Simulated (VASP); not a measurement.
# Pb (Fm-3m) in VASP: a series of runs

The runs below take Pb through single point, with PBE.

Program: VASP 6.6.1. These are calculated values, not measurements. Logs are shortened: lines on timing, memory, paths and dates and some standing lists are left out, and cuts for length are marked.

**1. The cell of the first run**

The structure is cubic, space group Fm-3m (No. 225). The conventional cell has a = 5.041 Å, b = 5.041 Å, c = 5.041 Å, α = 90.00°, β = 90.00°, γ = 90.00°. Pb (site symmetry m-3m) has 12 Pb at 3.56 Å within 4.7 Å.

**2. Single point, PBE**

INCAR

```
PREC = Accurate
ENCUT = 520
EDIFF = 1E-7
ISMEAR = -1
SIGMA = 0.05
LREAL = False
LASPH = True
NELM = 60
ALGO = Normal
ISIF = 2
LWAVE = False
LCHARG = False
GGA = PE
NBANDS = 13
```

KPOINTS

```
Automatic mesh
0
Gamma
  13 13 13
```

POSCAR

```
Pb
1.0
    0.0000000000      2.5204769711      2.5204769711
    2.5204769711      0.0000000000      2.5204769711
    2.5204769711      2.5204769711      0.0000000000
Pb
1
Direct
    0.0000000000      0.0000000000      0.0000000000
```

Potentials or basis: VASP PAW PBE potentials, release 64 (Pb_d).

Run with:

```
> cat potpaw_PBE.64/Pb_d/POTCAR > POTCAR
> mpirun -np 1 vasp_std > vasp.out
```

OUTCAR:

```text
PREC = Accurate
   ENCUT = 520
   EDIFF = 1E-7
   ISMEAR = -1
   LREAL = False
   LASPH = True
   NELM = 60
   ISIF = 2
   GGA = PE

 ion  position               nearest neighbor table
   1  0.000  0.000  0.000-

  LATTYP: Found a face centered cubic cell.
 ALAT       =     5.0409539422

  Lattice vectors:

 A1 = (   0.0000000000,   2.5204769711,   2.5204769711)
 A2 = (   2.5204769711,   0.0000000000,   2.5204769711)
 A3 = (   2.5204769711,   2.5204769711,   0.0000000000)

Analysis of symmetry for initial positions (statically):
=====================================================================
 Subroutine PRICEL returns:
 Original cell was already a primitive cell.

 Routine SETGRP: Setting up the symmetry group for a
 face centered cubic supercell.

 Subroutine GETGRP returns: Found 48 space group operations
 (whereof 48 operations were pure point group operations)
 out of a pool of 48 trial point group operations.

The static configuration has the point symmetry O_h .

Analysis of symmetry for dynamics (positions and initial velocities):
=====================================================================
 Subroutine PRICEL returns:
 Original cell was already a primitive cell.

 Routine SETGRP: Setting up the symmetry group for a
 face centered cubic supercell.

 Subroutine GETGRP returns: Found 48 space group operations
 (whereof 48 operations were pure point group operations)
 out of a pool of 48 trial point group operations.

The dynamic configuration has the point symmetry O_h .

 Subroutine INISYM returns: Found 48 space group operations
 (whereof 48 operations are pure point group operations),
 and found     1 'primitive' translations

----------------------------------------------------------------------------------------

                                     Primitive cell

  volume of cell :      32.0242

  direct lattice vectors                    reciprocal lattice vectors
     0.000000000  2.520476971  2.520476971    -0.198375151  0.198375151  0.198375151
     2.520476971  0.000000000  2.520476971     0.198375151 -0.198375151  0.198375151
     2.520476971  2.520476971  0.000000000     0.198375151  0.198375151 -0.198375151

  length of vectors
     3.564492716  3.564492716  3.564492716     0.343595841  0.343595841  0.343595841

[... 77 lines left out ...]
   NELM   =     60;   NELMIN=  2; NELMDL= -5     # of ELM steps
   EDIFF  = 0.1E-06   stopping-criterion for ELM
   LREAL  =      F    real-space projection
   EDIFFG = 0.1E-05   stopping-criterion for IOM
   NSW    =      0    number of steps for IOM
   IBRION =     -1    ionic relax: 0-MD 1-quasi-New 2-CG
   NFREE  =      0    steps in history (QN), initial steepest desc. (CG)
   ISIF   =      2    stress and relaxation
   ISYM   =      2    0-nonsym 1-usesym 2-fastsym
   POTIM  = 0.5000    time-step for ionic-motion
   TEBEG  =    0.0;   TEEND  =   0.0 temperature during run
   PSTRESS=    0.0 pullay stress
   NELECT =      14.0000    total number of electrons
   NUPDOWN=      -1.0000    fix difference up-down
   EMIN   =  10.00;   EMAX   =-10.00  energy-range for DOS
   EFERMI =   0.00;   METHOD = LEGACY
   ISMEAR =    -1;   SIGMA  =   0.05  broadening in eV -4-tet -1-fermi 0-gaus
   EFERMI_NEDOS =   21; number of points for ismear=-14 and -15
   IALGO  =     38    algorithm
   IMIX   =      4    mixing-type and parameters
     AMIX     =   0.40;   BMIX     =  1.00
     AMIX_MAG =   1.60;   BMIX_MAG =  1.00
  volume/ion in A,a.u.               =      32.02       216.11
  Fermi-wavevector in a.u.,A,eV,Ry     =   1.242486  2.347958 21.004280  1.543771
  Thomas-Fermi vector in A             =   2.376838
   LORBIT       =      0    0 simple, 1 ext, 2 COOP (PROOUT), +10 PAW based schemes
   GGA     = PE    functional components
   LHFCALC =     F    Hartree Fock is set to
   AEXX    =    0.0000 exact exchange contribution
   IVDW    =     0    specifies the selected vdW correction
   LEPSILON=     F    determine dielectric tensor
   LRPA    =     F    only Hartree local field effects (RPA)
 non-spin polarized calculation
  energy-cutoff  :      520.00
  volume of cell :       32.02
 maximum number of plane-waves:       887
   NGX = 13   NGY = 13   NGZ = 13

 number of electron      14.0000003 magnetization

 Free energy of the ion-electron system (eV)
  ---------------------------------------------------
  ext. energy  EPLUGINS =         0.00000000
  ---------------------------------------------------
  free energy    TOTEN  =        -3.56444422 eV

  energy without entropy =       -3.55885851  energy(sigma->0) =       -3.56165137

 E-fermi :   6.7342     XC(G=0):  -9.9253

 val. band max:        6.7266797303   @ k =   0.3846   0.2308   0.0769
 cond. band min:       6.8039749681   @ k =   0.3846   0.3077   0.0769
 fundamental gap:      0.0772952379
 Fermi energy:         6.7341927874

 k-point     1 :       0.0000    0.0000    0.0000
  band No.  band energies     occupation
      1     -10.3507      2.00000
      2     -10.3507      2.00000
      3     -10.3507      2.00000
      4     -10.2329      2.00000
      5     -10.2329      2.00000
      6      -4.7101      2.00000
      7      13.6791      0.00000
      8      13.6791      0.00000
      9      13.6791      0.00000
     10      16.4091      0.00000
     11      17.3359      0.00000
     12      18.7772      0.00000
     13      18.7772      0.00000
[... 354 lines left out ...]
  band No.  band energies     occupation
      1     -10.3760      2.00000
      2     -10.3184      2.00000
      3     -10.2889      2.00000
      4     -10.1815      2.00000
      5     -10.1156      2.00000
      6      -1.6109      2.00000
      7       3.9721      2.00000
      8       9.7411      0.00000
      9      10.8287      0.00000
     10      14.2388      0.00000
     11      18.3866      0.00000
     12      19.4291      0.00000
     13      20.0689      0.00000

 [... further k-points ...]
[... 5 lines left out ...]
  --------------------------------------------------------------------------------------
  -------------------------------------------------------------------------------------
  Total       -0.0110301     -0.0110301     -0.0110301     -0.0000000      0.0000000      0.0000000
  in kB       -0.5518380     -0.5518380     -0.5518380     -0.0000000      0.0000000      0.0000000
  external PRESSURE =      -0.5518380 kB  Pullay stress =       0.0000000 kB

 VOLUME and BASIS-vectors are now :
 -----------------------------------------------------------------------------
  energy-cutoff  :      520.00
  volume of cell :       32.02
      direct lattice vectors                 reciprocal lattice vectors
     0.000000000  2.520476971  2.520476971    -0.198375151  0.198375151  0.198375151
     2.520476971  0.000000000  2.520476971     0.198375151 -0.198375151  0.198375151
     2.520476971  2.520476971  0.000000000     0.198375151  0.198375151 -0.198375151

 POSITION                                       TOTAL-FORCE (eV/Angst)
 -----------------------------------------------------------------------------------
      0.00000      0.00000      0.00000         0.000000      0.000000     -0.000000
 -----------------------------------------------------------------------------------
    total drift:                               -0.000000     -0.000000     -0.000000

  FREE ENERGIE OF THE ION-ELECTRON SYSTEM (eV)
  ---------------------------------------------------
  free  energy   TOTEN  =        -3.5644442243 eV

  energy  without entropy=       -3.5588585066  energy(sigma->0) =       -3.56165137
```

OSZICAR:

```text
N       E                     dE             d eps       ncg     rms          rms(c)
DAV:   1     0.108125682305E+03    0.10813E+03   -0.71763E+03  2209   0.125E+03
DAV:   2     0.169291329830E+01   -0.10643E+03   -0.10312E+03  2254   0.313E+02
DAV:   3    -0.345091439611E+01   -0.51438E+01   -0.51242E+01  2770   0.734E+01
DAV:   4    -0.356884226414E+01   -0.11793E+00   -0.11789E+00  2621   0.121E+01
DAV:   5    -0.357404821308E+01   -0.52059E-02   -0.52057E-02  3126   0.238E+00    0.480E-01
DAV:   6    -0.356611479304E+01    0.79334E-02   -0.11995E-02  2777   0.187E+00    0.246E-01
DAV:   7    -0.356443932601E+01    0.16755E-02   -0.53555E-03  2879   0.117E+00    0.897E-02
DAV:   8    -0.356444650168E+01   -0.71757E-05   -0.41881E-04  2803   0.326E-01    0.103E-02
DAV:   9    -0.356444468979E+01    0.18119E-05   -0.11489E-05  3088   0.565E-02    0.469E-03
DAV:  10    -0.356444418940E+01    0.50039E-06   -0.11602E-06  2639   0.117E-02    0.333E-04
DAV:  11    -0.356444422433E+01   -0.34928E-07   -0.38025E-08  1822   0.285E-03
   1 F= -.35644442E+01 E0= -.35616514E+01  d E =-.558572E-02
```

Wall time 13 s (1 thread of Intel Xeon 6975P-C (Granite Rapids), shared host); peak memory 0.17 GiB.

Results:

| Quantity | Value |
| --- | --- |
| Free energy | -3.5644 eV |
| Pressure | -0.1 GPa |
| Band gap on the k mesh | zero (bands 7 and 8 overlap by 8.55 eV) |

Caveat: spin-orbit coupling is left out, which moves the levels of the heavy elements.

**3. Single point, PBE (32.98 Å³/atom)**

This run uses another cell than the first one, of 32.98 Å³/atom.

INCAR

```
SYSTEM = Pb
ALGO = Normal
EDIFF = 1E-7
ENCUT = 520
GGA = PE
ISIF = 2
ISMEAR = -1
LASPH = .TRUE.
LCHARG = .TRUE.
LELF = .TRUE.
LREAL = .FALSE.
LVHAR = .TRUE.
LWAVE = .FALSE.
NBANDS = 13
NELM = 60
PREC = Accurate
SIGMA = 0.05
```

KPOINTS

```
k-points
0
G
  13 13 13
  0 0 0
```

POSCAR

```
Pb
1.0
    0.0000000000      2.5454338117      2.5454338117
    2.5454338117      0.0000000000      2.5454338117
    2.5454338117      2.5454338117      0.0000000000
Pb
1
Direct
    0.0000000000      0.0000000000      0.0000000000
```

Potentials or basis: VASP PAW PBE potentials, release 64 (Pb_d).

Run with:

```
> cat potpaw_PBE.64/Pb_d/POTCAR > POTCAR
> mpirun -np 1 vasp_std > vasp.out
```

Wall time 14 s (1 thread of Intel Xeon 6975P-C (Granite Rapids), shared host); peak memory 0.17 GiB.

The run converged. Its results:

- Free energy: -3.5613 eV
- Pressure: -1.1 GPa
- Band gap on the k mesh: zero (bands 7 and 8 overlap by 8.27 eV)

Levels at points of the mesh, in eV from the Fermi level:
```
           k point  band 3  band 4  band 5  band 6  band 7  band 8  band 9  band 10  band 11  band 12
(0.00, 0.00, 0.00)  -17.05  -16.95  -16.95  -11.24    6.74    6.74    6.74     9.66    10.25    11.85
```

Caveat: spin-orbit coupling is left out, which moves the levels of the heavy elements.

The gap in the log of VASP goes by the Fermi energy; the results here count the filled bands.